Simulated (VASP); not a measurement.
# Ag (P6_3/mmc) in VASP: notebook

The runs below take Ag through single point, with PBEsol.

All numbers are computed with VASP 6.6.1; they aren't measurements. Logs are shortened: lines on timing, memory, paths and dates and some standing lists are left out, and cuts for length are marked.

**1. The cell of the first run**

Symmetry: P6_3/mmc, No. 194, hexagonal system. The conventional cell has a = 2.752 Å, b = 2.752 Å, c = 4.503 Å, α = 90.00°, β = 90.00°, γ = 120.00°. Within 3.6 Å of Ag (site symmetry -6m2) lie 12 Ag at 2.75 to 2.76 Å.

This isn't the form of Ag at room conditions, which is fcc.

**2. Single point, PBEsol (strain -0.040 along x and y, -0.040 along z)**

INCAR reads:

```
PREC     = Accurate       # precision mode
ENCUT    = 520            # plane-wave cutoff, eV
EDIFF    = 1E-6           # SCF threshold, eV
ISMEAR   = 0              # smearing method
SIGMA    = 0.15           # smearing width, eV
LREAL    = F              # projectors in reciprocal space
LASPH    = T              # aspherical terms in the spheres
NELM     = 100            # most SCF steps
ALGO     = Fast           # electronic algorithm
ISIF     = 2              # what is computed and relaxed
LWAVE    = F              # write WAVECAR
LCHARG   = F              # write CHGCAR
GGA      = PS             # functional
NBANDS   = 18             # bands
```

KPOINTS reads:

```
regular mesh
0
Gamma
  24 24 14
```

POSCAR reads:

```
Ag
1.0
    2.7523801617      0.0000000000      0.0000000000
   -1.3761900808      2.3836311409      0.0000000000
    0.0000000000      0.0000000000      4.5030863317
Ag
2
Direct
    0.3333333333      0.6666666667      0.2500000000
    0.6666666667      0.3333333333      0.7500000000
```

Potentials or basis: VASP PAW PBE potentials, release 64 (Ag).

Command:

```bash
cat potpaw_PBE.64/Ag/POTCAR > POTCAR
mpirun -np 1 vasp_std > vasp.out
```

OUTCAR:

```text
PREC = Accurate
   ENCUT = 520
   EDIFF = 1E-6
   ISMEAR = 0
   LREAL = F
   LASPH = T
   NELM = 100
   ISIF = 2
   GGA = PS

 ion  position               nearest neighbor table
   1  0.333  0.667  0.250-   2 2.76   2 2.76   2 2.76   2 2.76   2 2.76   2 2.76
   2  0.667  0.333  0.750-   1 2.76   1 2.76   1 2.76   1 2.76   1 2.76   1 2.76

  LATTYP: Found a hexagonal cell.
 ALAT       =     2.7523801617
 C/A-ratio  =     1.6360698985

  Lattice vectors:

 A1 = (   2.7523801617,   0.0000000000,   0.0000000000)
 A2 = (  -1.3761900808,   2.3836311409,   0.0000000000)
 A3 = (   0.0000000000,   0.0000000000,   4.5030863317)

Analysis of symmetry for initial positions (statically):
=====================================================================
 Subroutine PRICEL returns:
 Original cell was already a primitive cell.

 Routine SETGRP: Setting up the symmetry group for a
 hexagonal supercell.

 Subroutine GETGRP returns: Found 24 space group operations
 (whereof 12 operations were pure point group operations)
 out of a pool of 24 trial point group operations.

The static configuration has the point symmetry D_3d.
 The point group associated with its full space group is D_6h.

Analysis of symmetry for dynamics (positions and initial velocities):
=====================================================================
 Subroutine PRICEL returns:
 Original cell was already a primitive cell.

 Routine SETGRP: Setting up the symmetry group for a
 hexagonal supercell.

 Subroutine GETGRP returns: Found 24 space group operations
 (whereof 12 operations were pure point group operations)
 out of a pool of 24 trial point group operations.

The dynamic configuration has the point symmetry D_3d.
 The point group associated with its full space group is D_6h.

 Subroutine INISYM returns: Found 24 space group operations
 (whereof 12 operations are pure point group operations),
 and found     1 'primitive' translations

----------------------------------------------------------------------------------------

                                     Primitive cell

  volume of cell :      29.5432

  direct lattice vectors                    reciprocal lattice vectors
     2.752380162  0.000000000  0.000000000     0.363321904  0.209763999  0.000000000
    -1.376190081  2.383631141  0.000000000     0.000000000  0.419527998  0.000000000
     0.000000000  0.000000000  4.503086332     0.000000000  0.000000000  0.222069915

  length of vectors
     2.752380162  2.752380162  4.503086332     0.419527998  0.419527998  0.222069915

  position of ions in fractional coordinates (direct lattice)
     0.333333333  0.666666667  0.250000000
     0.666666667  0.333333333  0.750000000

  ion indices of the primitive-cell ions
   primitive index   ion index
                 1           1
                 2           2

----------------------------------------------------------------------------------------

 KPOINTS: regular mesh

Automatic generation of k-mesh.
 Grid dimensions read from file:
 generate k-points for:   24   24   14

 Generating k-lattice:

  Cartesian coordinates                     Fractional coordinates (reciprocal lattice)
     0.015138413  0.008740167  0.000000000     0.041666667  0.000000000  0.000000000
     0.000000000  0.017480333  0.000000000     0.000000000  0.041666667  0.000000000
     0.000000000  0.000000000  0.015862137     0.000000000  0.000000000  0.071428571

  Length of vectors
     0.017480333  0.017480333  0.015862137

  Shift w.r.t. Gamma in fractional coordinates (k-lattice)
     0.000000000  0.000000000  0.000000000

 Subroutine IBZKPT returns following result:
 ===========================================

 Found    488 irreducible k-points:

 Following reciprocal coordinates:
            Coordinates               Weight
  0.000000  0.000000  0.000000      1.000000
  0.041667  0.000000  0.000000      6.000000
  0.083333 -0.000000  0.000000      6.000000
  0.125000  0.000000  0.000000      6.000000
  0.166667  0.000000  0.000000      6.000000
  0.208333  0.000000  0.000000      6.000000
[... 16 lines left out ...]
  0.416667  0.041667  0.000000     12.000000
  0.458333  0.041667  0.000000     12.000000
 [... further k-points ...]
   k-points           NKPTS =    488   k-points in BZ     NKDIM =    488   number of bands    NBANDS=     18
   number of dos      NEDOS =    301   number of ions     NIONS =      2
   total plane-waves  NPLWV =  14400
   dimension x,y,z NGX =    20 NGY =   20 NGZ =   36
   dimension x,y,z NGXF=    40 NGYF=   40 NGZF=   72
   ions per type =               2
   NGX,Y,Z   is equivalent  to a cutoff of  12.08, 12.08, 13.29 a.u.
   NGXF,Y,Z  is equivalent  to a cutoff of  24.16, 24.16, 26.58 a.u.
 SYSTEM =  unknown system
   PREC   = accura    normal or accurate (medium, high low for compatibility)
   ISTART =      0    job   : 0-new  1-cont  2-samecut
   ICHARG =      2    charge: 1-file 2-atom 10-const
   ISPIN  =      1    spin polarized calculation?
   LNONCOLLINEAR =      F non collinear calculations
   LSORBIT =      F    spin-orbit coupling
   LASPH  =      T    aspherical Exc in radial PAW
   ENCUT  =  520.0 eV  38.22 Ry    6.18 a.u.   5.12  5.12  8.37*2*pi/ulx,y,z
   NELM   =    100;   NELMIN=  2; NELMDL= -5     # of ELM steps
   EDIFF  = 0.1E-05   stopping-criterion for ELM
   LREAL  =      F    real-space projection
   EDIFFG = 0.1E-04   stopping-criterion for IOM
   NSW    =      0    number of steps for IOM
   IBRION =     -1    ionic relax: 0-MD 1-quasi-New 2-CG
   NFREE  =      0    steps in history (QN), initial steepest desc. (CG)
   ISIF   =      2    stress and relaxation
   ISYM   =      2    0-nonsym 1-usesym 2-fastsym
   POTIM  = 0.5000    time-step for ionic-motion
   TEBEG  =    0.0;   TEEND  =   0.0 temperature during run
   PSTRESS=    0.0 pullay stress
   NELECT =      22.0000    total number of electrons
   NUPDOWN=      -1.0000    fix difference up-down
   EMIN   =  10.00;   EMAX   =-10.00  energy-range for DOS
   EFERMI =   0.00;   METHOD = LEGACY
   ISMEAR =     0;   SIGMA  =   0.15  broadening in eV -4-tet -1-fermi 0-gaus
   EFERMI_NEDOS =   21; number of points for ismear=-14 and -15
   IALGO  =     68    algorithm
   IMIX   =      4    mixing-type and parameters
     AMIX     =   0.40;   BMIX     =  1.00
     AMIX_MAG =   1.60;   BMIX_MAG =  1.00
  volume/ion in A,a.u.               =      14.77        99.68
  Fermi-wavevector in a.u.,A,eV,Ry     =   1.483872  2.804112 29.958348  2.201876
  Thomas-Fermi vector in A             =   2.597480
   LORBIT       =      0    0 simple, 1 ext, 2 COOP (PROOUT), +10 PAW based schemes
   GGA     = PS    functional components
   LHFCALC =     F    Hartree Fock is set to
   AEXX    =    0.0000 exact exchange contribution
   IVDW    =     0    specifies the selected vdW correction
   LEPSILON=     F    determine dielectric tensor
   LRPA    =     F    only Hartree local field effects (RPA)
 non-spin polarized calculation
 RMM-DIIS sequential band-by-band and
 Gauss-broadening in eV      SIGMA  =   0.15
  energy-cutoff  :      520.00
  volume of cell :       29.54
 maximum number of plane-waves:       810
   NGX = 11   NGY = 11   NGZ = 17

 number of electron      22.0000003 magnetization

 Free energy of the ion-electron system (eV)
  ---------------------------------------------------
  ext. energy  EPLUGINS =         0.00000000
  ---------------------------------------------------
  free energy    TOTEN  =        -6.40401939 eV

  energy without entropy =       -6.39798669  energy(sigma->0) =       -6.40100304

 E-fermi :  10.4144     XC(G=0): -13.2890

 val. band max:       10.4115748508   @ k =   0.3333   0.0000   0.3571
 cond. band min:      10.4251925167   @ k =   0.1250   0.0417   0.1429
 fundamental gap:      0.0136176660
 Fermi energy:        10.4144048749

 k-point     1 :       0.0000    0.0000    0.0000
  band No.  band energies     occupation
      1       1.4368      2.00000
      2       2.9912      2.00000
      3       5.0181      2.00000
      4       5.1420      2.00000
      5       5.1420      2.00000
      6       5.4553      2.00000
[... 10 lines left out ...]
     17      30.4247      0.00000
     18      30.4247      0.00000

 k-point     2 :       0.0417    0.0000    0.0000
  band No.  band energies     occupation
      1       1.4916      2.00000
      2       3.0265      2.00000
      3       4.9667      2.00000
      4       5.1748      2.00000
      5       5.1894      2.00000
      6       5.4407      2.00000
[... 10 lines left out ...]
     17      29.9443      0.00000
     18      30.1234      0.00000

 k-point     3 :       0.0833   -0.0000    0.0000
  band No.  band energies     occupation
      1       1.6533      2.00000
      2       3.1272      2.00000
      3       4.8684      2.00000
      4       5.2719      2.00000
      5       5.2742      2.00000
      6       5.4080      2.00000
[... 10 lines left out ...]
     17      28.9917      0.00000
     18      30.0426      0.00000

 k-point     4 :       0.1250    0.0000    0.0000
  band No.  band energies     occupation
      1       1.9130      2.00000
      2       3.2763      2.00000
      3       4.7562      2.00000
      4       5.2934      2.00000
      5       5.4298      2.00000
      6       5.4578      2.00000
[... 10 lines left out ...]
     17      28.8307      0.00000
     18      30.1035      0.00000

 k-point     5 :       0.1667    0.0000    0.0000
  band No.  band energies     occupation
      1       2.2524      2.00000
      2       3.4389      2.00000
      3       4.6603      2.00000
      4       5.2343      2.00000
      5       5.2741      2.00000
      6       5.6308      2.00000
[... 10 lines left out ...]
     17      28.9078      0.00000
     18      29.0180      0.00000

 k-point     6 :       0.2083    0.0000    0.0000
  band No.  band energies     occupation
      1       2.6364      2.00000
      2       3.5557      2.00000
      3       4.6345      2.00000
      4       4.9155      2.00000
      5       5.1878      2.00000
      6       5.5345      2.00000
[... 10 lines left out ...]
     17      27.7777      0.00000
     18      29.0257      0.00000

 k-point     7 :       0.2500    0.0000    0.0000
  band No.  band energies     occupation
      1       3.0019      2.00000
      2       3.5746      2.00000
      3       4.5631      2.00000
      4       4.7369      2.00000
      5       5.1906      2.00000
      6       5.4196      2.00000
[... 10 lines left out ...]
     17      27.6152      0.00000
     18      28.7654      0.00000

 k-point     8 :       0.2917    0.0000    0.0000
  band No.  band energies     occupation
      1       3.2547      2.00000
      2       3.5239      2.00000
      3       4.2458      2.00000
      4       4.9755      2.00000
      5       5.2582      2.00000
      6       5.3112      2.00000
[... 10 lines left out ...]
     17      26.7607      0.00000
     18      28.3163      0.00000
[... 229 lines left out ...]
     17      27.4107      0.00000
     18      28.4835      0.00000

 k-point    20 :       0.2917    0.0417    0.0000
  band No.  band energies     occupation
      1       3.3441      2.00000
      2       3.5334      2.00000
      3       4.1017      2.00000
      4       5.0723      2.00000
      5       5.2271      2.00000
      6       5.3166      2.00000
[... 10 lines left out ...]
     17      26.1220      0.00000
     18      27.9794      0.00000

 k-point    21 :       0.3333    0.0417    0.0000
  band No.  band energies     occupation
      1       3.2953      2.00000
      2       3.5515      2.00000
      3       3.8626      2.00000
      4       5.1471      2.00000
      5       5.4143      2.00000
      6       5.4377      2.00000
[... 10 lines left out ...]
     17      24.6620      0.00000
     18      27.4997      0.00000

 k-point    22 :       0.3750    0.0417    0.0000
  band No.  band energies     occupation
      1       3.2039      2.00000
      2       3.5532      2.00000
      3       3.6802      2.00000
      4       5.0854      2.00000
      5       5.4895      2.00000
      6       5.5511      2.00000
[... 10 lines left out ...]
     17      23.2676      0.00000
     18      27.1097      0.00000

 k-point    23 :       0.4167    0.0417    0.0000
  band No.  band energies     occupation
      1       3.1320      2.00000
      2       3.5384      2.00000
      3       3.5573      2.00000
      4       5.0437      2.00000
      5       5.4339      2.00000
      6       5.6368      2.00000
[... 10 lines left out ...]
     17      22.4439      0.00000
     18      26.8394      0.00000

 k-point    24 :       0.4583    0.0417    0.0000
  band No.  band energies     occupation
      1       3.0936      2.00000
      2       3.4955      2.00000
      3       3.5262      2.00000
      4       5.0227      2.00000
      5       5.4051      2.00000
      6       5.6824      2.00000
[... 10 lines left out ...]
     17      21.9063      0.00000
     18      26.7019      0.00000

 [... further k-points ...]
[... 5 lines left out ...]
  --------------------------------------------------------------------------------------
  -------------------------------------------------------------------------------------
  Total        3.6427249      3.6427249      3.7129796      0.0000000     -0.0000000      0.0000000
  in kB      197.5509937    197.5509937    201.3610205      0.0000000     -0.0000000      0.0000000
  external PRESSURE =     198.8210026 kB  Pullay stress =       0.0000000 kB

 VOLUME and BASIS-vectors are now :
 -----------------------------------------------------------------------------
  energy-cutoff  :      520.00
  volume of cell :       29.54
      direct lattice vectors                 reciprocal lattice vectors
     2.752380162  0.000000000  0.000000000     0.363321904  0.209763999  0.000000000
    -1.376190081  2.383631141  0.000000000     0.000000000  0.419527998  0.000000000
     0.000000000  0.000000000  4.503086332     0.000000000  0.000000000  0.222069915

 POSITION                                       TOTAL-FORCE (eV/Angst)
 -----------------------------------------------------------------------------------
     -0.00000      1.58909      1.12577        -0.000000      0.000000      0.000000
      1.37619      0.79454      3.37731         0.000000      0.000000      0.000000
 -----------------------------------------------------------------------------------
    total drift:                               -0.000000      0.000000     -0.000000

  FREE ENERGIE OF THE ION-ELECTRON SYSTEM (eV)
  ---------------------------------------------------
  free  energy   TOTEN  =        -6.4040193940 eV

  energy  without entropy=       -6.3979866854  energy(sigma->0) =       -6.40100304
```

It took 3.3 min on 1 thread of Intel Xeon Platinum 8259CL at 2.50GHz (Skylake/Cascade Lake), shared host; peak memory 0.31 GiB.

What came out:

| Property | Result |
| --- | --- |
| Free energy | -6.4040 eV |
| Pressure | 19.9 GPa |
| Band gap on the k mesh | zero (bands 11 and 12 overlap by 8.07 eV) |

Caveat: the cell differs from its parent crystal (strain -0.040 along x and y, -0.040 along z); the cell stands under pressure; the PAW data sets were made with another functional, which shifts forces and pressure a little.

**3. Single point, PBEsol (strain -0.080 along x and y, +0.080 along z)**

INCAR reads:

```
  PREC = Accurate
  ENCUT = 520
  EDIFF = 1E-6
  ISMEAR = 0
  SIGMA = 0.15
  LREAL = False
  LASPH = True
  NELM = 80
  ALGO = Fast
  ISIF = 2
  LWAVE = False
  LCHARG = True
  GGA = PS
  LELF = True
  LVHAR = True
  NBANDS = 18
```

KPOINTS reads:

```
Automatic mesh
0
Gamma
  24 24 14
```

POSCAR reads:

```
Ag
1.0
    2.6376976549      0.0000000000      0.0000000000
   -1.3188488275      2.2843131767      0.0000000000
    0.0000000000      0.0000000000      5.0659721232
Ag
2
Direct
    0.3333333333      0.6666666667      0.2500000000
    0.6666666667      0.3333333333      0.7500000000
```

Potentials or basis: VASP PAW PBE potentials, release 64 (Ag).

Command:

```bash
cat potpaw_PBE.64/Ag/POTCAR > POTCAR
mpirun -np 1 vasp_std > vasp.out
```

It took 3.9 min on 1 thread of Intel Xeon Platinum 8259CL at 2.50GHz (Skylake/Cascade Lake), shared host; peak memory 0.32 GiB.

The run converged. Its results:

```yaml
Free_energy: -6.2139 eV
Pressure: 18.7 GPa
Band_gap_on_the_k_mesh: zero (bands 11 and 12 overlap by 8.71 eV)
```

Stress tensor (GPa, compression positive):
```
28.83  0.00  0.00
 0.00 28.83  0.00
 0.00  0.00 -1.55
```

Levels at points of the mesh, in eV from the Fermi level:
```tsv
k point	band 7	band 8	band 9	band 10	band 11	band 12	band 13	band 14	band 15	band 16
(0.00, 0.00, 0.00)	-5.22	-3.89	-3.89	-3.27	-3.27	-2.03	1.89	14.28	16.99	18.58
(0.50, 0.00, 0.00)	-3.96	-3.36	-2.64	-2.58	0.37	2.24	6.78	6.79	9.64	10.23
(0.00, 0.00, 0.50)	-5.33	-5.33	-3.54	-3.54	-3.54	-3.54	8.36	8.36	17.36	17.36
(0.50, 0.00, 0.50)	-3.49	-3.49	-2.60	-2.60	0.69	0.69	5.71	5.71	12.53	12.53
```

Caveat: the cell differs from its parent crystal (strain -0.080 along x and y, +0.080 along z); the stress differs along the axes, from -2 to 29 GPa; the PAW data sets were made with another functional, which shifts forces and pressure a little.

The gap in the log of VASP goes by the Fermi energy; the results here count the filled bands.